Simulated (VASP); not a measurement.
# Rh (Fm-3m) in VASP: notebook, part 2 of 2

VASP 6.6.1.

## 5. Single point, LDA (12.18 Å³/atom)

This run uses another cell than the first one, of 12.18 Å³/atom.

INCAR

```
SYSTEM = Rh
ALGO = Normal
EDIFF = 1E-6
ENCUT = 500
GGA = CA
GGA_COMPAT = .FALSE.
ISIF = 2
ISMEAR = -1
LASPH = .TRUE.
LCHARG = .TRUE.
LELF = .TRUE.
LREAL = .FALSE.
LVHAR = .TRUE.
LWAVE = .FALSE.
NBANDS = 14
NELM = 120
PREC = Accurate
SIGMA = 0.1
```

KPOINTS

```
k-points
0
G
  24 24 24
  0 0 0
```

POSCAR

```
Rh
1.0
    0.0000000000      1.8261547816      1.8261547816
    1.8261547816      0.0000000000      1.8261547816
    1.8261547816      1.8261547816      0.0000000000
Rh
1
Direct
    0.0000000000      0.0000000000      0.0000000000
```

Potentials or basis: VASP PAW LDA potentials, release 64 (Rh_pv).

Command:

```console
$ cat potpaw_LDA.64/Rh_pv/POTCAR > POTCAR
$ mpirun -np 1 vasp_std > vasp.out
```

OUTCAR:

```text
SYSTEM = Rh
   EDIFF = 1E-6
   ENCUT = 500
   GGA = CA
   ISIF = 2
   ISMEAR = -1
   LASPH = .TRUE.
   LREAL = .FALSE.
   NELM = 120
   PREC = Accurate

 ion  position               nearest neighbor table
   1  0.000  0.000  0.000-

  LATTYP: Found a face centered cubic cell.
 ALAT       =     3.6523095632

  Lattice vectors:

 A1 = (   0.0000000000,   1.8261547816,   1.8261547816)
 A2 = (   1.8261547816,   0.0000000000,   1.8261547816)
 A3 = (   1.8261547816,   1.8261547816,   0.0000000000)

Analysis of symmetry for initial positions (statically):
=====================================================================
 Subroutine PRICEL returns:
 Original cell was already a primitive cell.

 Routine SETGRP: Setting up the symmetry group for a
 face centered cubic supercell.

 Subroutine GETGRP returns: Found 48 space group operations
 (whereof 48 operations were pure point group operations)
 out of a pool of 48 trial point group operations.

The static configuration has the point symmetry O_h .

Analysis of symmetry for dynamics (positions and initial velocities):
=====================================================================
 Subroutine PRICEL returns:
 Original cell was already a primitive cell.

 Routine SETGRP: Setting up the symmetry group for a
 face centered cubic supercell.

 Subroutine GETGRP returns: Found 48 space group operations
 (whereof 48 operations were pure point group operations)
 out of a pool of 48 trial point group operations.

The dynamic configuration has the point symmetry O_h .

 Subroutine INISYM returns: Found 48 space group operations
 (whereof 48 operations are pure point group operations),
 and found     1 'primitive' translations

----------------------------------------------------------------------------------------

                                     Primitive cell

  volume of cell :      12.1799

  direct lattice vectors                    reciprocal lattice vectors
     0.000000000  1.826154782  1.826154782    -0.273799354  0.273799354  0.273799354
     1.826154782  0.000000000  1.826154782     0.273799354 -0.273799354  0.273799354
[... 108 lines left out ...]
   GGA     = CA    functional components
   LHFCALC =     F    Hartree Fock is set to
   AEXX    =    0.0000 exact exchange contribution
   IVDW    =     0    specifies the selected vdW correction
   LEPSILON=     F    determine dielectric tensor
   LRPA    =     F    only Hartree local field effects (RPA)
 non-spin polarized calculation
  energy-cutoff  :      500.00
  volume of cell :       12.18
 maximum number of plane-waves:       331
   NGX =  9   NGY =  9   NGZ =  9

 number of electron      15.0000004 magnetization

 Free energy of the ion-electron system (eV)
  ---------------------------------------------------
  ext. energy  EPLUGINS =         0.00000000
  ---------------------------------------------------
  free energy    TOTEN  =        -8.59765204 eV

  energy without entropy =       -8.56283363  energy(sigma->0) =       -8.58024283

 E-fermi :  14.0956     XC(G=0): -15.1367

 val. band max:       14.0901621444   @ k =  -0.4167   0.4583   0.0833
 cond. band min:      14.0986383003   @ k =   0.4167   0.3750   0.0000
 fundamental gap:      0.0084761559
 Fermi energy:        14.0955735935

 k-point     1 :       0.0000    0.0000    0.0000
  band No.  band energies     occupation
      1     -32.2740      2.00000
      2     -32.2740      2.00000
      3     -32.2740      2.00000
      4       5.1604      2.00000
      5      10.3544      2.00000
      6      10.3544      2.00000
      7      10.3544      2.00000
      8      12.9216      1.99998
      9      12.9216      1.99998
     10      29.8655      0.00000
     11      34.1176      0.00000
     12      35.9873      0.00000
     13      35.9873      0.00000
     14      35.9873      0.00000
[... 377 lines left out ...]
      1     -33.3618      2.00000
      2     -32.4303      2.00000
      3     -32.4295      2.00000
      4       6.9422      2.00000
      5      10.2289      2.00000
      6      10.3625      2.00000
      7      13.5168      1.99389
      8      14.7806      0.00212
      9      15.3304      0.00001
     10      24.5969      0.00000
     11      29.7479      0.00000
     12      34.1212      0.00000
     13      36.3681      0.00000
     14      36.6738      0.00000

 [... further k-points ...]
[... 5 lines left out ...]
  --------------------------------------------------------------------------------------
  -------------------------------------------------------------------------------------
  Total        2.5646138      2.5646138      2.5646138     -0.0000000      0.0000000      0.0000000
  in kB      337.3570606    337.3570606    337.3570606     -0.0000000      0.0000000      0.0000000
  external PRESSURE =     337.3570606 kB  Pullay stress =       0.0000000 kB

 VOLUME and BASIS-vectors are now :
 -----------------------------------------------------------------------------
  energy-cutoff  :      500.00
  volume of cell :       12.18
      direct lattice vectors                 reciprocal lattice vectors
     0.000000000  1.826154782  1.826154782    -0.273799354  0.273799354  0.273799354
     1.826154782  0.000000000  1.826154782     0.273799354 -0.273799354  0.273799354
     1.826154782  1.826154782  0.000000000     0.273799354  0.273799354 -0.273799354

 POSITION                                       TOTAL-FORCE (eV/Angst)
 -----------------------------------------------------------------------------------
      0.00000      0.00000      0.00000         0.000000      0.000000      0.000000
 -----------------------------------------------------------------------------------
    total drift:                               -0.000000      0.000000      0.000000

  FREE ENERGIE OF THE ION-ELECTRON SYSTEM (eV)
  ---------------------------------------------------
  free  energy   TOTEN  =        -8.5976520420 eV

  energy  without entropy=       -8.5628336275  energy(sigma->0) =       -8.58024283
```

OSZICAR:

```text
N       E                     dE             d eps       ncg     rms          rms(c)
DAV:   1     0.114575515128E+03    0.11458E+03   -0.85224E+03 11664   0.114E+03
DAV:   2    -0.764561134812E+01   -0.12222E+03   -0.11698E+03 12974   0.340E+02
DAV:   3    -0.912646291520E+01   -0.14809E+01   -0.14791E+01 13514   0.410E+01
DAV:   4    -0.913131511796E+01   -0.48522E-02   -0.48521E-02 12866   0.241E+00
DAV:   5    -0.913135222539E+01   -0.37107E-04   -0.37107E-04 13178   0.185E-01    0.145E+01
DAV:   6    -0.863565264466E+01    0.49570E+00   -0.71004E-01 12092   0.120E+01    0.558E+00
DAV:   7    -0.860340567591E+01    0.32247E-01   -0.26478E-02 13232   0.213E+00    0.222E+00
DAV:   8    -0.859788050556E+01    0.55252E-02   -0.60743E-03 12050   0.113E+00    0.317E-01
DAV:   9    -0.859764517242E+01    0.23533E-03   -0.20389E-04 11906   0.208E-01    0.527E-02
DAV:  10    -0.859765216194E+01   -0.69895E-05   -0.30085E-06 13136   0.201E-02    0.528E-03
DAV:  11    -0.859765204195E+01    0.11999E-06   -0.32400E-07  6238   0.819E-03
   1 F= -.85976520E+01 E0= -.85802428E+01  d E =-.348184E-01
```

Wall time 40 s (1 thread of Intel Xeon 8481C, shared host); peak memory 0.17 GiB.

What came out:

```yaml
Free_energy: -8.5977 eV
Pressure: 33.7 GPa
Band_gap_on_the_k_mesh: zero (an odd number of electrons rules out a gap without spin polarisation)
```

Caveat: the cell stands under pressure.

## 6. Overview

```tsv
spin	cell	cutoff (eV)	smearing	gap on the mesh (eV)	pressure (GPa)	moment (μB)
collinear, ferromagnetic start	a = 2.723 Å, angles 60.0°, 1 atom	520	fermi-dirac 0.05 eV	none	-19.5	0.00
collinear, ferromagnetic start	a = 2.757 Å, angles 60.0°, 1 atom	520	fermi-dirac 0.05 eV	none	-26.3	0.00
off	a = 2.724 Å, angles 60.0°, 1 atom	500	fermi-dirac 0.1 eV	none	-19.2	-
off	a = 2.583 Å, angles 60.0°, 1 atom	500	fermi-dirac 0.1 eV	none	33.7	-
```

Alike in all rows: task single point; level LDA; potentials or basis VASP PAW LDA potentials, release 64 (Rh_pv); k mesh 24 × 24 × 24.

Caveats: the cell stands under tension (at least some runs); the cell stands under pressure (at least some runs).

Total energies depend on the potentials used, so only differences within one code and one set of settings carry meaning.
